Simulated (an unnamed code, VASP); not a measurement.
## Hf2ScO2 in VASP and in the unnamed code

Contents of INCAR:

```
SYSTEM = Hf2ScO2
PREC     = Accurate       ! precision mode
ENCUT    = 600            ! plane-wave cutoff, eV
EDIFF    = 1E-7           ! SCF threshold, eV
ISMEAR   = 0              ! smearing method
SIGMA    = 0.2            ! smearing width, eV
LREAL    = .False.        ! projectors in reciprocal space
LASPH    = .True.         ! aspherical terms in the spheres
NELM     = 120            ! most SCF steps
ALGO     = Normal         ! electronic algorithm
ISIF     = 3              ! what is computed and relaxed
LWAVE    = .False.        ! write WAVECAR
LCHARG   = .False.        ! write CHGCAR
GGA      = PE             ! functional
IBRION   = 2              ! ionic algorithm
NSW      = 36             ! ionic steps
EDIFFG   = -0.08          ! ionic threshold
GGA_COMPAT= .False.      
NELMIN   = 4
```

Contents of KPOINTS:

```
regular mesh
0
Gamma
  4 4 4
  0 0 0
```

The input POSCAR:

```
Hf2ScO2
1.0
    4.2711841000      0.0000000000      0.0000000000
    0.0000000000      4.2711841000      0.0000000000
    0.0000000000      0.0000000000      4.8672094700
Hf Sc O
2 1 2
Direct
    0.5000000000      0.0000000000      0.9863384000
    0.0000000000      0.5000000000      0.9863384000
    0.5000000000      0.5000000000      0.3581754500
    0.5000000000      0.0000000000      0.6187347800
    0.0000000000      0.5000000000      0.6187347800
```

Input for the unnamed code:

```yaml
crystal:
  lattice:
    - [4.2711841, 0.0, 0.0]
    - [0.0, 4.2711841, 0.0]
    - [0.0, 0.0, 4.86720947]
  atoms:
    - { symbol: Hf, position: [0.5, 0.0, 0.9863384] }
    - { symbol: Hf, position: [0.0, 0.5, 0.9863384] }
    - { symbol: Sc, position: [0.5, 0.5, 0.35817545] }
    - { symbol: O, position: [0.5, 0.0, 0.61873478] }
    - { symbol: O, position: [0.0, 0.5, 0.61873478] }
basis:
  ecutwfc: 420
kpoints:
  mp_grid: { grid: [4, 4, 4] }
hamiltonian:
  xc: pbe
scf:
  occupations: { method: gaussian, width: 0.2 }
  lower_state_search: "off"
output:
  forces: true
  stress: true
  eigenvalues: true
relax:
  adjacent_minimum: "off"
  f_tol: 0.08
  max_steps: 16
  cell: { stress_tol: 0.8 }
```

Alike in both runs: task relaxation of cell and atoms; functional PBE; k mesh 4 × 4 × 4; occupations gaussian, width 0.2 eV; no spin polarisation.

|  | VASP | unnamed code |
| --- | --- | --- |
| version | VASP 6.6.1 | unnamed code |
| potentials or method | VASP PAW PBE potentials, release 64 (Hf_pv, Sc_sv, O) | scalar-relativistic, plane waves, PAW |
| plane-wave cutoff (eV) | 600 | 420 |
| valence electrons in the cell | 43 | 75 |

|  | VASP | unnamed code | unnamed code less VASP |
| --- | --- | --- | --- |
| gap on the k mesh at the Fermi level, each at its own relaxed structure (eV) | none | none | - |
| relaxed volume (Å³/atom) | 17.18 | 17.20 | +0.020 |
| relaxed length of the cell vector where the two differ most in proportion (Å) | 4.152 | 4.171 | +0.0193 |

A gap of «none» marks a metal or a gap that the smearing closes. VASP's potentials hold 43 valence electrons a cell and the unnamed code's 75, so a difference there can come from the potentials and not from the codes.

The k mesh is coarse, so the values compare programs but aren't converged. Spin-orbit coupling is off throughout.

Run times:

|  | VASP | unnamed code |
| --- | --- | --- |
| wall time | not given | 118 s |
| run on | 1 core | 1 thread |
| processor | AMD EPYC 9R45 (Zen 5) | AMD EPYC 7R43 (Zen 3) |
| launch command | `mpirun -np 1 vasp_std > vasp.out` | `dft run input.yaml --threads 1 --pin off --max-ram 2560MiB --backend cpu --events-out ev --progress --plain --runs-dir out` |

Each run was timed once on a shared host, so it is rough. The unnamed code's time covers its whole relaxation, of 12 steps. The unnamed code was a development build. These times show the scale of the cost.
